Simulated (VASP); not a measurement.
# Ga4AsP3 (P3m1) in VASP: notebook

Ga4AsP3 is run at these levels: r2SCAN; tasks: single point.

All numbers are computed with VASP 6.6.1; they aren't measurements. Logs are shortened: lines on timing, memory, paths and dates and some standing lists are left out, and cuts for length are marked.

### 1 The cell of the first run

It takes space group P3m1 (No. 156, trigonal). The conventional cell has a = 3.879 Å, b = 3.879 Å, c = 12.801 Å, α = 90.00°, β = 90.00°, γ = 120.00°. Within 3.1 Å of P (site symmetry 3m) lie 4 Ga at 2.37 Å. Within 3.1 Å of P (site symmetry 3m) lie 4 Ga at 2.37 Å. Within 3.1 Å of P (site symmetry 3m) lie 4 Ga at 2.37 Å. As (site symmetry 3m) has 4 Ga at 2.41 to 2.45 Å within 3.2 Å. Within 3.1 Å of Ga (site symmetry 3m) lie 4 P at 2.37 Å. Within 3.1 Å of Ga (site symmetry 3m) lie 1 P at 2.37 Å and 3 As at 2.41 Å. Ga (site symmetry 3m) has 4 P at 2.37 Å within 3.1 Å. Within 3.1 Å of Ga (site symmetry 3m) lie 3 P at 2.37 Å and 1 As at 2.45 Å.

### 2 Single point, r2SCAN

POSCAR

```
Ga4AsP3
1.0
    3.8791059595      0.0000000000      0.0000000000
   -1.9395529798      3.3594043049      0.0000000000
    0.0000000000      0.0000000000     12.8007804358
P As Ga
3 1 4
Direct
    0.6666666667      0.3333333333     -0.0033836958
    0.6666666667      0.3333333333      0.5030265244
    0.3333333333      0.6666666667      0.7497448543
    0.3333333333      0.6666666667      0.2492323969
    0.6666666667      0.3333333333      0.8112019483
    0.6666666667      0.3333333333      0.3182382251
    0.3333333333      0.6666666667      0.5644023799
    0.3333333333      0.6666666667      0.0575373670
```

INCAR.step1

```
PREC     = Accurate       # precision mode
ENCUT    = 520            # plane-wave cutoff, eV
ISMEAR   = -1             # smearing method
SIGMA    = 0.02           # smearing width, eV
LREAL    = F              # projectors in reciprocal space
LASPH    = T              # aspherical terms in the spheres
NELM     = 100            # most SCF steps
NBANDS   = 46             # bands
GGA      = PE             # functional
ALGO     = Normal         # electronic algorithm
EDIFF    = 1E-4           # SCF threshold, eV
LWAVE    = T              # write WAVECAR
LCHARG   = F              # write CHGCAR
```

INCAR.step2

```
PREC     = Accurate       # precision mode
ENCUT    = 520            # plane-wave cutoff, eV
EDIFF    = 1E-7           # SCF threshold, eV
ISMEAR   = -1             # smearing method
SIGMA    = 0.02           # smearing width, eV
LREAL    = F              # projectors in reciprocal space
LASPH    = T              # aspherical terms in the spheres
NELM     = 100            # most SCF steps
ALGO     = Normal         # electronic algorithm
ISIF     = 2              # what is computed and relaxed
LWAVE    = F              # write WAVECAR
LCHARG   = T              # write CHGCAR
METAGGA  = R2SCAN         # meta-GGA
LMIXTAU  = T            
LELF     = T              # ELF
LVHAR    = T            
NBANDS   = 46             # bands
ISTART   = 1
```

KPOINTS

```
Automatic mesh
0
Gamma
  12 12 2
```

Potentials or basis: VASP PAW PBE potentials, release 64 (P, As, Ga_d).

On the command line:

```sh
> cat potpaw_PBE.64/P/POTCAR potpaw_PBE.64/As/POTCAR potpaw_PBE.64/Ga_d/POTCAR > POTCAR
> cp INCAR.step1 INCAR
> mpirun -np 1 vasp_std > vasp.out
> cp INCAR.step2 INCAR
> mpirun -np 1 vasp_std > vasp.out
```

OUTCAR:

```text
PREC = Accurate
   ENCUT = 520
   EDIFF = 1E-7
   ISMEAR = -1
   LREAL = F
   LASPH = T
   NELM = 100
   ISIF = 2
   METAGGA = R2SCAN
   ISTART = 1

 ion  position               nearest neighbor table
   1  0.667  0.333  0.997-   8 2.37   8 2.37   8 2.37   5 2.37
   2  0.667  0.333  0.503-   6 2.37   7 2.37   7 2.37   7 2.37
   3  0.333  0.667  0.750-   7 2.37   5 2.37   5 2.37   5 2.37
   4  0.333  0.667  0.249-   6 2.41   6 2.41   6 2.41   8 2.45
   5  0.667  0.333  0.811-   1 2.37   3 2.37   3 2.37   3 2.37
   6  0.667  0.333  0.318-   2 2.37   4 2.41   4 2.41   4 2.41
   7  0.333  0.667  0.564-   3 2.37   2 2.37   2 2.37   2 2.37
   8  0.333  0.667  0.058-   1 2.37   1 2.37   1 2.37   4 2.45

  LATTYP: Found a hexagonal cell.
 ALAT       =     3.8791059595
 C/A-ratio  =     3.2999305947

  Lattice vectors:

 A1 = (   3.8791059595,   0.0000000000,   0.0000000000)
 A2 = (  -1.9395529798,   3.3594043049,   0.0000000000)
 A3 = (   0.0000000000,   0.0000000000,  12.8007804358)

Analysis of symmetry for initial positions (statically):
=====================================================================
 Subroutine PRICEL returns:
 Original cell was already a primitive cell.

 Routine SETGRP: Setting up the symmetry group for a
 hexagonal supercell.

 Subroutine GETGRP returns: Found  6 space group operations
 (whereof  6 operations were pure point group operations)
 out of a pool of 24 trial point group operations.

The static configuration has the point symmetry C_3v.

Analysis of symmetry for dynamics (positions and initial velocities):
=====================================================================
 Subroutine PRICEL returns:
 Original cell was already a primitive cell.

 Routine SETGRP: Setting up the symmetry group for a
 hexagonal supercell.

 Subroutine GETGRP returns: Found  6 space group operations
 (whereof  6 operations were pure point group operations)
 out of a pool of 24 trial point group operations.

The dynamic configuration has the point symmetry C_3v.

 Subroutine INISYM returns: Found  6 space group operations
 (whereof  6 operations are pure point group operations),
 and found     1 'primitive' translations

----------------------------------------------------------------------------------------

                                     Primitive cell

  volume of cell :     166.8132

  direct lattice vectors                    reciprocal lattice vectors
     3.879105959  0.000000000  0.000000000     0.257791360  0.148835911  0.000000000
    -1.939552980  3.359404305  0.000000000     0.000000000  0.297671822  0.000000000
     0.000000000  0.000000000 12.800780436     0.000000000  0.000000000  0.078120237

  length of vectors
     3.879105959  3.879105960 12.800780436     0.297671822  0.297671822  0.078120237

  position of ions in fractional coordinates (direct lattice)
     0.666666667  0.333333333  0.996616304
     0.666666667  0.333333333  0.503026524
     0.333333333  0.666666667  0.749744854
     0.333333333  0.666666667  0.249232397
     0.666666667  0.333333333  0.811201948
     0.666666667  0.333333333  0.318238225
     0.333333333  0.666666667  0.564402380
     0.333333333  0.666666667  0.057537367

  ion indices of the primitive-cell ions
   primitive index   ion index
                 1           1
                 2           2
                 3           3
                 4           4
                 5           5
                 6           6
                 7           7
                 8           8

----------------------------------------------------------------------------------------

 KPOINTS: Automatic mesh

Automatic generation of k-mesh.
 Grid dimensions read from file:
 generate k-points for:   12   12    2

 Generating k-lattice:

  Cartesian coordinates                     Fractional coordinates (reciprocal lattice)
     0.021482613  0.012402993  0.000000000     0.083333333 -0.000000000  0.000000000
     0.000000000  0.024805985  0.000000000     0.000000000  0.083333333  0.000000000
     0.000000000  0.000000000  0.039060118     0.000000000  0.000000000  0.500000000

  Length of vectors
     0.024805985  0.024805985  0.039060118

  Shift w.r.t. Gamma in fractional coordinates (k-lattice)
     0.000000000  0.000000000  0.000000000

 Subroutine IBZKPT returns following result:
 ===========================================

 Found     38 irreducible k-points:

 Following reciprocal coordinates:
            Coordinates               Weight
  0.000000  0.000000  0.000000      1.000000
  0.083333 -0.000000  0.000000      6.000000
  0.166667 -0.000000  0.000000      6.000000
  0.250000  0.000000  0.000000      6.000000
  0.333333  0.000000  0.000000      6.000000
  0.416667 -0.000000  0.000000      6.000000
[... 16 lines left out ...]
  0.250000  0.000000  0.500000      6.000000
  0.333333  0.000000  0.500000      6.000000
 [... further k-points ...]
   k-points           NKPTS =     38   k-points in BZ     NKDIM =     38   number of bands    NBANDS=     46
   number of dos      NEDOS =    301   number of ions     NIONS =      8
   total plane-waves  NPLWV =  86400
   dimension x,y,z NGX =    30 NGY =   30 NGZ =   96
   dimension x,y,z NGXF=    60 NGYF=   60 NGZF=  192
   ions per type =               3   1   4
   NGX,Y,Z   is equivalent  to a cutoff of  12.86, 12.86, 12.47 a.u.
   NGXF,Y,Z  is equivalent  to a cutoff of  25.71, 25.71, 24.94 a.u.
 SYSTEM =  unknown system
   PREC   = accura    normal or accurate (medium, high low for compatibility)
   ISTART =      1    job   : 0-new  1-cont  2-samecut
   ICHARG =      0    charge: 1-file 2-atom 10-const
   ISPIN  =      1    spin polarized calculation?
   LNONCOLLINEAR =      F non collinear calculations
   LSORBIT =      F    spin-orbit coupling
   LASPH  =      T    aspherical Exc in radial PAW
   ENCUT  =  520.0 eV  38.22 Ry    6.18 a.u.   7.21  7.21 23.80*2*pi/ulx,y,z
   NELM   =    100;   NELMIN=  2; NELMDL=  0     # of ELM steps
   EDIFF  = 0.1E-06   stopping-criterion for ELM
   LREAL  =      F    real-space projection
   EDIFFG = 0.1E-05   stopping-criterion for IOM
   NSW    =      0    number of steps for IOM
   IBRION =     -1    ionic relax: 0-MD 1-quasi-New 2-CG
   NFREE  =      0    steps in history (QN), initial steepest desc. (CG)
   ISIF   =      2    stress and relaxation
   ISYM   =      2    0-nonsym 1-usesym 2-fastsym
   POTIM  = 0.5000    time-step for ionic-motion
   TEBEG  =    0.0;   TEEND  =   0.0 temperature during run
   PSTRESS=    0.0 pullay stress
   NELECT =      72.0000    total number of electrons
   NUPDOWN=      -1.0000    fix difference up-down
   EMIN   =  10.00;   EMAX   =-10.00  energy-range for DOS
   EFERMI =   0.00;   METHOD = LEGACY
   ISMEAR =    -1;   SIGMA  =   0.02  broadening in eV -4-tet -1-fermi 0-gaus
   EFERMI_NEDOS =   21; number of points for ismear=-14 and -15
   IALGO  =     38    algorithm
   IMIX   =      4    mixing-type and parameters
     AMIX     =   0.40;   BMIX     =  1.00
     AMIX_MAG =   1.60;   BMIX_MAG =  1.00
  volume/ion in A,a.u.               =      20.85       140.71
  Fermi-wavevector in a.u.,A,eV,Ry     =   1.237207  2.337981 20.826166  1.530680
  Thomas-Fermi vector in A             =   2.371783
   LORBIT       =      0    0 simple, 1 ext, 2 COOP (PROOUT), +10 PAW based schemes
   METAGGA = R2SCAN    functional components
   LHFCALC =     F    Hartree Fock is set to
   AEXX    =    0.0000 exact exchange contribution
   IVDW    =     0    specifies the selected vdW correction
   LEPSILON=     F    determine dielectric tensor
   LRPA    =     F    only Hartree local field effects (RPA)
 non-spin polarized calculation
  energy-cutoff  :      520.00
  volume of cell :      166.81
 maximum number of plane-waves:      4521
 NGX is ok and might be reduce to    30
   NGX = 15   NGY = 15   NGZ = 47

 number of electron      72.0000020 magnetization

 Free energy of the ion-electron system (eV)
  ---------------------------------------------------
  ext. energy  EPLUGINS =         0.00000000
  ---------------------------------------------------
  free energy    TOTEN  =       -91.30833475 eV

  energy without entropy =      -91.30833475  energy(sigma->0) =      -91.30833475

 E-fermi :   4.8539     XC(G=0): -10.4604

 val. band max:        4.4739634129   @ k =   0.0000   0.0000   0.0000
 cond. band min:       5.8624294452   @ k =   0.0000   0.0000   0.0000
 fundamental gap:      1.3884660323
 Fermi energy:         4.8538722296

 k-point     1 :       0.0000    0.0000    0.0000
  band No.  band energies     occupation
      1     -10.9424      2.00000
      2     -10.9089      2.00000
      3     -10.8753      2.00000
      4     -10.8613      2.00000
      5     -10.8613      2.00000
      6     -10.8439      2.00000
[... 38 lines left out ...]
     45       8.9285      0.00000
     46       9.1798      0.00000

 k-point     2 :       0.0833   -0.0000    0.0000
  band No.  band energies     occupation
      1     -10.9445      2.00000
      2     -10.9114      2.00000
      3     -10.8785      2.00000
      4     -10.8618      2.00000
      5     -10.8589      2.00000
      6     -10.8455      2.00000
[... 38 lines left out ...]
     45       9.0076      0.00000
     46       9.1879      0.00000

 k-point     3 :       0.1667   -0.0000    0.0000
  band No.  band energies     occupation
      1     -10.9506      2.00000
      2     -10.9194      2.00000
      3     -10.8854      2.00000
      4     -10.8721      2.00000
      5     -10.8526      2.00000
      6     -10.8421      2.00000
[... 38 lines left out ...]
     45       9.3098      0.00000
     46       9.8602      0.00000

 k-point     4 :       0.2500    0.0000    0.0000
  band No.  band energies     occupation
      1     -10.9598      2.00000
      2     -10.9321      2.00000
      3     -10.9001      2.00000
      4     -10.8817      2.00000
      5     -10.8449      2.00000
      6     -10.8349      2.00000
[... 920 lines left out ...]
     45       9.2949      0.00000
     46       9.4015      0.00000

 k-point    23 :       0.2500    0.0000    0.5000
  band No.  band energies     occupation
      1     -10.9590      2.00000
      2     -10.9339      2.00000
      3     -10.8987      2.00000
      4     -10.8820      2.00000
      5     -10.8449      2.00000
      6     -10.8352      2.00000
[... 38 lines left out ...]
     45       9.9870      0.00000
     46      10.2468      0.00000

 k-point    24 :       0.3333    0.0000    0.5000
  band No.  band energies     occupation
      1     -10.9690      2.00000
      2     -10.9463      2.00000
      3     -10.9179      2.00000
      4     -10.8866      2.00000
      5     -10.8384      2.00000
      6     -10.8292      2.00000
[... 38 lines left out ...]
     45      10.0433      0.00000
     46      10.0614      0.00000

 [... further k-points ...]

------------------------ aborting loop because EDIFF is reached ----------------------------------------

  FORCE on cell =-STRESS in cart. coord.  units (eV):
  Direction    XX          YY          ZZ          XY          YZ          ZX
  --------------------------------------------------------------------------------------
  -------------------------------------------------------------------------------------
  Total       -0.0046910     -0.0046910     -0.0045603      0.0000000      0.0000000     -0.0000000
  in kB       -0.0450552     -0.0450552     -0.0437996      0.0000000      0.0000000     -0.0000000
  external PRESSURE =      -0.0446367 kB  Pullay stress =       0.0000000 kB

 VOLUME and BASIS-vectors are now :
 -----------------------------------------------------------------------------
  energy-cutoff  :      520.00
  volume of cell :      166.81
      direct lattice vectors                 reciprocal lattice vectors
     3.879105959  0.000000000  0.000000000     0.257791360  0.148835911  0.000000000
    -1.939552980  3.359404305  0.000000000     0.000000000  0.297671822  0.000000000
     0.000000000  0.000000000 12.800780436     0.000000000  0.000000000  0.078120237

 POSITION                                       TOTAL-FORCE (eV/Angst)
 -----------------------------------------------------------------------------------
      1.93955      1.11980     12.75747        -0.000000     -0.000000      0.000676
      1.93955      1.11980      6.43913        -0.000000     -0.000000      0.004570
     -0.00000      2.23960      9.59732        -0.000000     -0.000000      0.001573
     -0.00000      2.23960      3.19037        -0.000000     -0.000000     -0.001705
      1.93955      1.11980     10.38402         0.000000     -0.000000      0.016823
      1.93955      1.11980      4.07370        -0.000000      0.000000      0.003871
     -0.00000      2.23960      7.22479         0.000000     -0.000000     -0.007391
     -0.00000      2.23960      0.73652        -0.000000      0.000000     -0.018418
 -----------------------------------------------------------------------------------
    total drift:                                0.000004     -0.000001     -0.014601

  FREE ENERGIE OF THE ION-ELECTRON SYSTEM (eV)
  ---------------------------------------------------
  free  energy   TOTEN  =       -91.3083347533 eV

  energy  without entropy=      -91.3083347532  energy(sigma->0) =      -91.30833475
```

It took 36 min on 1 thread of Oxide Virtual Turin-like, shared host; peak memory 0.43 GiB.

Results:

```yaml
Free_energy: -91.3083 eV
Pressure: 0.0 GPa
Largest_force: 0.018 eV/Å
Band_gap_on_the_k_mesh: 1.39 eV
```

Forces on the atoms (eV/Å):
```
P    0.000  0.000  0.001
P    0.000  0.000  0.005
P    0.000  0.000  0.002
As   0.000  0.000 -0.002
Ga   0.000  0.000  0.017
Ga   0.000  0.000  0.004
Ga   0.000  0.000 -0.007
Ga   0.000  0.000 -0.018
```

Caveat: the PAW data sets were made with another functional, which shifts forces and pressure a little.

(Continued in part 2 of 2.)
